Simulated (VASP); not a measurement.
Write the native input for VASP 6.6.1 that does the following.

```
Task                   : relaxation of cell and atoms
Functional             : PBE
Potentials or basis    : VASP PAW PBE potentials, release 64 (Li_sv, Y_sv)
Cutoff                 : 600 eV
k mesh                 : 6 × 6 × 6
Occupations            : gaussian, width 0.1 eV
Spin                   : no spin polarisation
Dipole correction      : no
Further INCAR settings : ALGO = Normal; EDIFF = 1e-06; IBRION = 2; EDIFFG = -0.04; NSW = 90; ISIF = 3
```

The structure of LiY lies in POSCAR:

```
LiY
1.0
    3.4163717584      0.0000000000      0.0000000000
    0.0000000000      3.4163717584      0.0000000000
    0.0000000000      0.0000000000      3.4163717584
Li Y
1 1
Direct
    0.0000000000      0.0000000000      0.0000000000
    0.5000000000      0.5000000000      0.5000000000
```

One way to write it, as run:

INCAR

```
ALGO = Normal
EDIFF = 1E-6
EDIFFG = -0.04
ENCUT = 600
GGA = PE
IBRION = 2
ISIF = 3
ISMEAR = 0
LASPH = T
LCHARG = F
LREAL = F
LWAVE = F
NELM = 60
NSW = 90
PREC = Accurate
SIGMA = 0.1
```

KPOINTS

```
k-points
0
Gamma
  6 6 6
```

Potentials or basis: VASP PAW PBE potentials, release 64 (Li_sv, Y_sv).

Launch:

```console
$ cat potpaw_PBE.64/Li_sv/POTCAR potpaw_PBE.64/Y_sv/POTCAR > POTCAR
$ mpirun -np 1 vasp_std > vasp.out
```

It gave:

The relaxed volume is 25.70 Å³/atom. The relaxed cell is a = 3.718 Å, b = 3.718 Å, c = 3.718 Å, α = 90.00°, β = 90.00°, γ = 90.00°. The space group after relaxing (to 0.1 Å) is Pm-3m (No. 221) and the energy gained by relaxing is 184.1 meV/atom. The ionic steps are 4 and the pressure after relaxing is 0.0 GPa. The band gap on the k mesh is zero (bands 7 and 8 overlap by 1.09 eV).

Caveat: the cutoff is under 1.25 times the usual one of these potentials, so pressure, stress and relaxed cells hold a basis-set (Pulay) error; the volume moved by over 15 % at a fixed basis, so the end points are rough.

Wall time 21 s on 1 thread of Intel(R) Xeon(R) 6975P-C (Granite Rapids), on a shared host, peak memory 0.18 GiB.
